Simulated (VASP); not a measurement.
# Mo in VASP: relaxation of the atoms with PBE

Aim: the relaxation of the atoms of Mo with PBE.

Program: VASP 6.6.1. These are calculated values, not measurements. Logs are shortened: lines on timing, memory, paths and dates and some standing lists are left out, and cuts for length are marked.

**1. The cell of the first run**

The cell holds a slab with vacuum, 3 atoms: a = 3.161 Å, b = 3.161 Å, c = 19.161 Å, α = 90.00°, β = 90.00°, γ = 90.00°.

**2. Relaxation of the atoms, PBE**

File INCAR:

```
SYSTEM = Mo
PREC = Accurate ; ENCUT = 520
EDIFF = 1E-7 ; ISMEAR = -1
SIGMA = 0.08 ; LREAL = .FALSE.
LASPH = .TRUE. ; NELM = 80
ALGO = Normal ; ISIF = 2
LWAVE = .FALSE. ; LCHARG = .FALSE.
LDIPOL = .TRUE. ; IDIPOL = 3
DIPOL = 0.5 0.5 0.500 ; GGA = PE
IBRION = 2 ; NSW = 60
EDIFFG = -0.01
```

File KPOINTS:

```
regular mesh
0
G
  12 12 1
  0 0 0
```

File POSCAR:

```
Mo
1.0
    3.1607300689      0.0000000000      0.0000000000
    0.0000000000      3.1607300689      0.0000000000
    0.0000000000      0.0000000000     19.1607000000
Mo
3
Direct
    0.0000000000      0.0000000000      0.4175204959
    0.5000000000      0.5000000000      0.5000000000
    0.0000000000      0.0000000000      0.5824795041
```

Potentials or basis: VASP PAW PBE potentials, release 64 (Mo_sv).

Started as:

```sh
cat potpaw_PBE.64/Mo_sv/POTCAR > POTCAR
mpirun -np 1 vasp_std > vasp.out
```

OUTCAR:

```text
SYSTEM = Mo
   PREC = Accurate
   ENCUT = 520
   EDIFF = 1E-7
   ISMEAR = -1
   LREAL = .FALSE.
   LASPH = .TRUE.
   NELM = 80
   ISIF = 2
   GGA = PE
   IBRION = 2
   NSW = 60
   EDIFFG = -0.01

 ion  position               nearest neighbor table
   1  0.000  0.000  0.418-   2 2.74   2 2.74   2 2.74   2 2.74   3 3.16
   2  0.500  0.500  0.500-   1 2.74   3 2.74   1 2.74   3 2.74   1 2.74   3 2.74   1 2.74   3 2.74

   3  0.000  0.000  0.582-   2 2.74   2 2.74   2 2.74   2 2.74   1 3.16

  LATTYP: Found a simple tetragonal cell.
 ALAT       =     3.1607300689
 C/A-ratio  =     6.0621121014

  Lattice vectors:

 A1 = (   3.1607300689,   0.0000000000,   0.0000000000)
 A2 = (   0.0000000000,   3.1607300689,   0.0000000000)
 A3 = (   0.0000000000,   0.0000000000,  19.1607000000)

Analysis of symmetry for initial positions (statically):
=====================================================================
 Subroutine PRICEL returns:
 Original cell was already a primitive cell.

 Routine SETGRP: Setting up the symmetry group for a
 simple tetragonal supercell.

 Subroutine GETGRP returns: Found 16 space group operations
 (whereof 16 operations were pure point group operations)
 out of a pool of 16 trial point group operations.

The static configuration has the point symmetry D_4h.

Analysis of symmetry for dynamics (positions and initial velocities):
=====================================================================
 Subroutine PRICEL returns:
 Original cell was already a primitive cell.

 Routine SETGRP: Setting up the symmetry group for a
 simple tetragonal supercell.

 Subroutine GETGRP returns: Found 16 space group operations
 (whereof 16 operations were pure point group operations)
 out of a pool of 16 trial point group operations.

The dynamic configuration has the point symmetry D_4h.

 Subroutine INISYM returns: Found 16 space group operations
 (whereof 16 operations are pure point group operations),
 and found     1 'primitive' translations

----------------------------------------------------------------------------------------

                                     Primitive cell

  volume of cell :     191.4195

  direct lattice vectors                    reciprocal lattice vectors
     3.160730069  0.000000000  0.000000000     0.316382601  0.000000000  0.000000000
     0.000000000  3.160730069  0.000000000     0.000000000  0.316382601  0.000000000
     0.000000000  0.000000000 19.160700000     0.000000000  0.000000000  0.052190160

  length of vectors
     3.160730069  3.160730069 19.160700000     0.316382601  0.316382601  0.052190160

  position of ions in fractional coordinates (direct lattice)
     0.000000000  0.000000000  0.417520496
     0.500000000  0.500000000  0.500000000
     0.000000000  0.000000000  0.582479504

  ion indices of the primitive-cell ions
   primitive index   ion index
                 1           1
                 2           2
                 3           3

----------------------------------------------------------------------------------------

 KPOINTS: regular mesh

Automatic generation of k-mesh.
 Grid dimensions read from file:
 generate k-points for:   12   12    1

 Generating k-lattice:

  Cartesian coordinates                     Fractional coordinates (reciprocal lattice)
     0.026365217  0.000000000  0.000000000     0.083333333  0.000000000  0.000000000
     0.000000000  0.026365217  0.000000000     0.000000000  0.083333333  0.000000000
     0.000000000  0.000000000  0.052190160     0.000000000  0.000000000  1.000000000

  Length of vectors
     0.026365217  0.026365217  0.052190160

  Shift w.r.t. Gamma in fractional coordinates (k-lattice)
     0.000000000  0.000000000  0.000000000

 Subroutine IBZKPT returns following result:
 ===========================================

 Found     28 irreducible k-points:

 Following reciprocal coordinates:
            Coordinates               Weight
  0.000000  0.000000  0.000000      1.000000
  0.083333  0.000000  0.000000      4.000000
  0.166667  0.000000  0.000000      4.000000
  0.250000  0.000000  0.000000      4.000000
  0.333333  0.000000  0.000000      4.000000
  0.416667  0.000000  0.000000      4.000000
[... 16 lines left out ...]
  0.333333  0.333333  0.000000      4.000000
  0.416667  0.333333  0.000000      8.000000
 [... further k-points ...]
   k-points           NKPTS =     28   k-points in BZ     NKDIM =     28   number of bands    NBANDS=     25
   number of dos      NEDOS =    301   number of ions     NIONS =      3
   total plane-waves  NPLWV =  82944
   dimension x,y,z NGX =    24 NGY =   24 NGZ =  144
   dimension x,y,z NGXF=    48 NGYF=   48 NGZF=  288
   ions per type =               3
   NGX,Y,Z   is equivalent  to a cutoff of  12.62, 12.62, 12.49 a.u.
   NGXF,Y,Z  is equivalent  to a cutoff of  25.25, 25.25, 24.99 a.u.
 SYSTEM =  Mo
   PREC   = accura    normal or accurate (medium, high low for compatibility)
   ISTART =      0    job   : 0-new  1-cont  2-samecut
   ICHARG =      2    charge: 1-file 2-atom 10-const
   ISPIN  =      1    spin polarized calculation?
   LNONCOLLINEAR =      F non collinear calculations
   LSORBIT =      F    spin-orbit coupling
   LASPH  =      T    aspherical Exc in radial PAW
   ENCUT  =  520.0 eV  38.22 Ry    6.18 a.u.   5.88  5.88 35.63*2*pi/ulx,y,z
   NELM   =     80;   NELMIN=  2; NELMDL= -5     # of ELM steps
   EDIFF  = 0.1E-06   stopping-criterion for ELM
   LREAL  =      F    real-space projection
   EDIFFG = -.1E-01   stopping-criterion for IOM
   NSW    =     60    number of steps for IOM
   IBRION =      2    ionic relax: 0-MD 1-quasi-New 2-CG
   NFREE  =      1    steps in history (QN), initial steepest desc. (CG)
   ISIF   =      2    stress and relaxation
   ISYM   =      2    0-nonsym 1-usesym 2-fastsym
   POTIM  = 0.5000    time-step for ionic-motion
   TEBEG  =    0.0;   TEEND  =   0.0 temperature during run
   PSTRESS=    0.0 pullay stress
   NELECT =      42.0000    total number of electrons
   NUPDOWN=      -1.0000    fix difference up-down
   EMIN   =  10.00;   EMAX   =-10.00  energy-range for DOS
   EFERMI =   0.00;   METHOD = LEGACY
   ISMEAR =    -1;   SIGMA  =   0.08  broadening in eV -4-tet -1-fermi 0-gaus
   EFERMI_NEDOS =   21; number of points for ismear=-14 and -15
   IALGO  =     38    algorithm
   IMIX   =      4    mixing-type and parameters
     AMIX     =   0.40;   BMIX     =  1.00
     AMIX_MAG =   1.60;   BMIX_MAG =  1.00
  volume/ion in A,a.u.               =      63.81       430.59
  Fermi-wavevector in a.u.,A,eV,Ry     =   0.987406  1.865927 13.265287  0.974971
  Thomas-Fermi vector in A             =   2.118858
   LORBIT       =      0    0 simple, 1 ext, 2 COOP (PROOUT), +10 PAW based schemes
   GGA     = PE    functional components
   LHFCALC =     F    Hartree Fock is set to
   AEXX    =    0.0000 exact exchange contribution
   IVDW    =     0    specifies the selected vdW correction
   LEPSILON=     F    determine dielectric tensor
   LRPA    =     F    only Hartree local field effects (RPA)
 conjugate gradient relaxation of ions
 non-spin polarized calculation
  energy-cutoff  :      520.00
  volume of cell :      191.42
 maximum number of plane-waves:      5240
 NGX is ok and might be reduce to    24

--------------------------------------- Ionic step        1  -------------------------------------------

 number of electron      42.0000008 magnetization

 Free energy of the ion-electron system (eV)
  ---------------------------------------------------
  ext. energy  EPLUGINS =         0.00000000
  ---------------------------------------------------
  free energy    TOTEN  =       -28.43591485 eV

  energy without entropy =      -28.32406918  energy(sigma->0) =      -28.37999201

------------------------ aborting loop because EDIFF is reached ----------------------------------------

  FORCE on cell =-STRESS in cart. coord.  units (eV):
  Direction    XX          YY          ZZ          XY          YZ          ZX
  --------------------------------------------------------------------------------------
  -------------------------------------------------------------------------------------
  Total       -7.9114933     -7.9114933     -4.3349620      0.0000000      0.0000000     -0.0000000
  in kB      -66.2190369    -66.2190369    -36.2835435      0.0000000      0.0000000     -0.0000000
  external PRESSURE =     -56.2405391 kB  Pullay stress =       0.0000000 kB
[... 61 lines left out ...]
--------------------------------------- Ionic step        3  -------------------------------------------

 number of electron      42.0000013 magnetization

 dipolmoment           0.000000      0.000000      0.000000 electrons x Angstroem

------------------------ aborting loop because EDIFF is reached ----------------------------------------

  FORCE on cell =-STRESS in cart. coord.  units (eV):
  Direction    XX          YY          ZZ          XY          YZ          ZX
  --------------------------------------------------------------------------------------
  -------------------------------------------------------------------------------------
  Total       -4.9233243     -4.9233243     -0.1875609      0.0000000      0.0000000      0.0000000
  in kB      -41.2081238    -41.2081238     -1.5698809      0.0000000      0.0000000      0.0000000
  external PRESSURE =     -27.9953762 kB  Pullay stress =       0.0000000 kB
[... 24 lines left out ...]
--------------------------------------- Ionic step        4  -------------------------------------------

 number of electron      42.0000012 magnetization

 dipolmoment           0.000000      0.000000     -0.000000 electrons x Angstroem

 Free energy of the ion-electron system (eV)
  ---------------------------------------------------
  ext. energy  EPLUGINS =         0.00000000
  ---------------------------------------------------
  free energy    TOTEN  =       -28.60145136 eV

  energy without entropy =      -28.45824124  energy(sigma->0) =      -28.52984630

 E-fermi :   0.1774     XC(G=0):  -4.4647

 val. band max:        0.1748543446   @ k =   0.1667   0.0833   0.0000
 cond. band min:       0.1897719018   @ k =   0.3333   0.0833   0.0000
 fundamental gap:      0.0149175572
 Fermi energy:         0.1774277562

 k-point     1 :       0.0000    0.0000    0.0000
  band No.  band energies     occupation
      1     -61.0067      2.00000
      2     -60.7191      2.00000
      3     -60.5857      2.00000
      4     -35.2285      2.00000
      5     -35.2285      2.00000
      6     -35.2053      2.00000
[... 661 lines left out ...]
     24       1.7312      0.00000
     25       1.7667      0.00000

 [... further k-points ...]

------------------------ aborting loop because EDIFF is reached ----------------------------------------

 vacuum level on the upper side and lower side of the slab       (xc-potential included)        -0.014        -0.014

  FORCE on cell =-STRESS in cart. coord.  units (eV):
  Direction    XX          YY          ZZ          XY          YZ          ZX
  --------------------------------------------------------------------------------------
  -------------------------------------------------------------------------------------
  Total       -4.7402818     -4.7402818     -0.0320157      0.0000000      0.0000000      0.0000000
  in kB      -39.6760615    -39.6760615     -0.2679708      0.0000000      0.0000000      0.0000000
  external PRESSURE =     -26.5400312 kB  Pullay stress =       0.0000000 kB
[... 18 lines left out ...]
  FREE ENERGIE OF THE ION-ELECTRON SYSTEM (eV)
  ---------------------------------------------------
  free  energy   TOTEN  =       -28.6014513619 eV

  energy  without entropy=      -28.4582412359  energy(sigma->0) =      -28.52984630

 reached required accuracy - stopping structural energy minimisation

 vacuum level on the upper side and lower side of the slab         4.166         4.166
```

Run time: 12 min. Hardware: 1 thread of AMD EPYC (Zen 3), shared host; peak memory 0.31 GiB.

What came out:

- Free energy: -28.6015 eV
- Energy gained by relaxing: 55.2 meV/atom
- Ionic steps: 4
- Largest force after relaxing: 0.006 eV/Å
- Band gap on the k mesh: zero (bands 21 and 22 overlap by 1.36 eV)

Forces on the atoms (eV/Å):
```
Mo   0.000  0.000  0.006
Mo   0.000  0.000  0.000
Mo   0.000  0.000 -0.006
```

Step by step:
```
step  energy change (eV)  largest force (eV/Å)  pressure (GPa)
   1              0.0000                1.3656           -5.62
   2             -0.1311                0.6171           -4.12
   3             -0.1652                0.0581           -2.80
   4             -0.1655                0.0058           -2.65
```

Final structure:
```
Mo
1.0
     3.16073    0.00000    0.00000
     0.00000    3.16073    0.00000
     0.00000    0.00000   19.16070
Mo
3
Direct
  0.00000 0.00000 0.42392
  0.50000 0.50000 0.50000
  0.00000 0.00000 0.57608
```
